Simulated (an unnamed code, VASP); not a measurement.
**Two plane-wave programs on Hf4F**

The input INCAR:

```
  ALGO = Normal
  AMIX = 0.1
  AMIX_MAG = 0.4
  BMIX = 1E-4
  BMIX_MAG = 1E-4
  DIPOL = 0.5 0.5 0.362
  EDIFF = 1E-6
  ENCUT = 640
  GGA = PE
  GGA_COMPAT = F
  IDIPOL = 3
  ISIF = 2
  ISMEAR = 0
  KPAR = 4
  LASPH = T
  LCHARG = F
  LDIPOL = T
  LREAL = F
  LWAVE = F
  NBANDS = 32
  NELM = 300
  NELMDL = -8
  PREC = Accurate
  SIGMA = 0.1
```

File KPOINTS:

```
k-points
0
Gamma
  9 9 1
```

Contents of POSCAR:

```
Hf4F
1.0
    3.2048170381      0.0000000000      0.0000000000
   -1.6024085190      2.7754529695      0.0000000000
    0.0000000000      0.0000000000     24.5281466259
Hf F
4 1
Direct
    0.6666666667      0.3333333333      0.1630779553
    0.3333333333      0.6666666667      0.2663815885
    0.6666666667      0.3333333333      0.3732987945
    0.3333333333      0.6666666667      0.4699966451
    0.7777777778      0.2222222222      0.5397124711
```

Input for the unnamed code:

```yaml
crystal:
  lattice:
    - [3.2048170381, 0.0, 0.0]
    - [-1.602408519, 2.7754529695, 0.0]
    - [0.0, 0.0, 24.5281466259]
  atoms:
    - { symbol: Hf, position: [0.6666666667, 0.3333333333, 0.1630779553] }
    - { symbol: Hf, position: [0.3333333333, 0.6666666667, 0.2663815885] }
    - { symbol: Hf, position: [0.6666666667, 0.3333333333, 0.3732987945] }
    - { symbol: Hf, position: [0.3333333333, 0.6666666667, 0.4699966451] }
    - { symbol: F, position: [0.7777777778, 0.2222222222, 0.5397124711] }
basis:
  ecutwfc: 420
kpoints:
  mp_grid: { grid: [9, 9, 1] }
hamiltonian:
  xc: pbe
scf:
  occupations: { method: gaussian, width: 0.1 }
output:
  forces: true
  eigenvalues: true
efield:
  axis: 3
  dipole_correction: true
  ramp_width: 0.04
```

Alike in both runs: task single point; functional PBE; k mesh 9 × 9 × 1; occupations gaussian, width 0.1 eV; no spin polarisation.

|  | VASP | unnamed code |
| --- | --- | --- |
| version | VASP 6.6.1 | unnamed code |
| potentials or method | VASP PAW PBE potentials, release 64 (Hf_pv, F) | scalar-relativistic, plane waves, PAW |
| plane-wave cutoff (eV) | 640 | 420 |
| valence electrons in the cell | 47 | 111 |

|  | VASP | unnamed code | unnamed code less VASP |
| --- | --- | --- | --- |
| gap on the k mesh at the Fermi level (eV) | none | none | - |
| rms of the force components (eV/Å) | 0.941 | 0.920 | -0.0218 |

Atom by atom the forces differ by 0.027 eV/Å (rms over components). A gap of «none» marks a metal or a gap that the smearing closes. VASP's potentials hold 47 valence electrons a cell and the unnamed code's 111, so a difference there can come from the potentials and not from the codes.

Spin-orbit coupling is off throughout.

How long it took:

- unnamed code: 33 s of wall time on 1 thread of an Arm Neoverse V2, started by `dft run input.yaml --threads 1 --pin off --max-ram 3072MiB --backend cpu --events-out ev --progress --plain --runs-dir out`.

Each run was timed once on a shared host, so it is rough. A run may also have computed things that aren't shown. The unnamed code was a development build.
